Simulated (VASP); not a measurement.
TiSe2:

```
Se Ti
1.0
     3.46382    0.00000    0.00000
    -1.73191    2.99975    0.00000
     0.00000    0.00000    5.88143
Se Ti
2 1
Direct
  0.66667 0.33333 0.74480
  0.33333 0.66667 0.25520
  0.00000 0.00000 0.00000
```

Base run:

```yaml
Program: VASP 6.6.1
Functional: SVWN5
Potentials_or_basis: VASP PAW PBE potentials, release 64 (Se, Ti_sv)
Cutoff: 500 eV
k_mesh: 9 × 9 × 5
Occupations: fermi-dirac, width 0.05 eV
Spin: no spin polarisation
```

Its results: band gap on the k mesh zero (bands 12 and 13 overlap by 0.68 eV); pressure 0.6 GPa; largest force 0.386 eV/Å.

**Question.** The run is repeated on the same cell with these changes: functional from SVWN5 to BLYP. What comes out?

**Answer.** Band gap on the k mesh zero (bands 12 and 13 overlap by 0.61 eV); pressure 12.8 GPa; largest force 0.894 eV/Å.

BLYP binds less tightly than SVWN5, so the same cell stands under more pressure.

Caveats: the PAW data sets were made with another functional, which shifts forces and pressure a little; the cell stands under pressure (at least some runs); this functional lacks dispersion, which binds the layers, so the pressure and a relaxed spacing across them are unreliable (at least some runs).

Wall time of the runs with 3 atoms in the input: SVWN5 single point, 31 s; BLYP single point, 45 s. They ran on one MPI rank of AMD EPYC 9R45 (Zen 5). Launch command: `mpirun -np 1 vasp_std > vasp.out`. Each time covers all that its run computed. The hosts were shared, so the times are rough.
